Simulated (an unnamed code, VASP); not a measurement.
# One calculation of SnO, two programs

File INCAR:

```
ALGO = Normal
EDIFF = 1E-6
ENCUT = 1340
GGA = PE
GGA_COMPAT = F
ISIF = 2
ISMEAR = 0
LASPH = T
LCHARG = F
LREAL = F
LWAVE = F
NBANDS = 28
NELM = 120
PREC = Accurate
SIGMA = 0.02
```

KPOINTS

```
k-points
0
Gamma
  7 7 5
```

POSCAR

```
SnO
1.0
    3.8136952200      0.0000000000      0.0000000000
    0.0000000000      3.8136952200      0.0000000000
    0.0000000000      0.0000000000      4.8869133000
Sn O
2 2
Direct
    0.5000000000      0.0000000000      0.7646261400
    0.0000000000      0.5000000000      0.2353738600
    0.0000000000      0.0000000000      0.0000000000
    0.5000000000      0.5000000000      0.0000000000
```

Input for the unnamed code:

```yaml
crystal:
  lattice:
    - [3.81369522, 0.0, 0.0]
    - [0.0, 3.81369522, 0.0]
    - [0.0, 0.0, 4.8869133]
  atoms:
    - { symbol: Sn, position: [0.5, 0.0, 0.76462614] }
    - { symbol: Sn, position: [0.0, 0.5, 0.23537386] }
    - { symbol: O, position: [0.0, 0.0, 0.0] }
    - { symbol: O, position: [0.5, 0.5, 0.0] }
hamiltonian:
  xc: pbe
kpoints:
  mp_grid: { grid: [7, 7, 5] }
scf:
  occupations: { method: gaussian, width: 0.02 }
  convergence: { dr2_threshold: 1.0e-11 }
basis:
  ecutwfc: 600
output:
  forces: true
```

Alike in both runs: task single point; functional PBE; k mesh 7 × 7 × 5; occupations gaussian, width 0.02 eV; no spin polarisation.

|  | VASP | unnamed code |
| --- | --- | --- |
| version | VASP 6.6.1 | unnamed code |
| potentials or method | VASP PAW PBE potentials, release 64 (Sn_d, O_h) | scalar-relativistic, plane waves, PAW |
| plane-wave cutoff (eV) | 1340 | 600 |
| valence electrons in the cell | 40 | 40 |

VASP gave:

```
rms of the force components (eV/Å) : 0.182
```

What did the unnamed code give for the same quantities?

rms of the force components (eV/Å): 0.148.

Atom by atom the forces differ by 0.034 eV/Å (rms over components).

Run times:

|  | unnamed code | VASP |
| --- | --- | --- |
| wall time | 3.5 s | not given |
| run on | 2 threads | 1 core |
| processor | Arm Neoverse V1 | Intel Xeon Platinum 8259CL (Skylake/Cascade Lake) |
| launch command | `dft run input.yaml --threads 2 --pin off --max-ram 6144MiB --backend cpu --events-out ev --progress --plain --runs-dir out` | `mpirun -np 1 vasp_std > vasp.out` |

Each run was timed once on a shared host, so it is rough. A run may also have computed things that aren't shown. The unnamed code was a development build. These times show the scale of the cost.
